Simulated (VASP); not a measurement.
A run of VASP 6.6.1 is set up as follows.

Contents of POSCAR:

```
GaP
1.0
    0.0000000000      2.7253000000      2.7253000000
    2.7253000000      0.0000000000      2.7253000000
    2.7253000000      2.7253000000      0.0000000000
Ga P
1 1
Direct
    0.0000000000      0.0000000000      0.0000000000
    0.2500000000      0.2500000000      0.2500000000
```

The input INCAR.step1:

```
PREC     = Accurate       # precision mode
ENCUT    = 520            # plane-wave cutoff, eV
EDIFF    = 1E-5           # SCF threshold, eV
ISMEAR   = 0              # smearing method
SIGMA    = 0.01           # smearing width, eV
LREAL    = False          # projectors in reciprocal space
LASPH    = True           # aspherical terms in the spheres
NELM     = 60             # most SCF steps
ALGO     = Normal         # electronic algorithm
ISIF     = 2              # what is computed and relaxed
LWAVE    = True           # write WAVECAR
NBANDS   = 16             # bands
GGA      = PE             # functional
KPAR     = 4
```

Contents of INCAR.step2:

```
PREC     = Accurate       # precision mode
ENCUT    = 520            # plane-wave cutoff, eV
EDIFF    = 1E-7           # SCF threshold, eV
ISMEAR   = 0              # smearing method
SIGMA    = 0.01           # smearing width, eV
LREAL    = False          # projectors in reciprocal space
LASPH    = True           # aspherical terms in the spheres
NELM     = 60             # most SCF steps
ALGO     = Normal         # electronic algorithm
ISIF     = 2              # what is computed and relaxed
LWAVE    = False          # write WAVECAR
LCHARG   = True           # write CHGCAR
GGA      = PE             # functional
LHFCALC  = True           # exact exchange
HFSCREEN = 0.2079         # screening, 1/A
PRECFOCK = Normal       
LVHAR    = True         
NBANDS   = 16             # bands
ISTART   = 1            
KPAR     = 4
```

The input KPOINTS:

```
regular mesh
0
Gamma
  8 8 8
```

Potentials or basis: VASP PAW PBE potentials, release 64 (Ga_d, P).

The run is started by

```console
$ cat potpaw_PBE.64/Ga_d/POTCAR potpaw_PBE.64/P/POTCAR > POTCAR
$ cp INCAR.step1 INCAR
$ mpirun -np 4 vasp_std > vasp.out
$ cp INCAR.step2 INCAR
$ mpirun -np 4 vasp_std > vasp.out
```

Question: Estimate the pressure.

Answer: 0.5 GPa.

Question: Predict the band gap on the k mesh.

Answer: 2.29 eV (least direct gap 2.79 eV).

Caveat: the PAW data sets were made with another functional, which shifts forces and pressure a little. A k mesh can miss the band edges.

Run time: the HSE06 single point behind this (2 atoms in its input) needed 58 min of wall time on 4 MPI ranks of AMD EPYC 7R13 (Zen 3). The host was shared with other jobs.
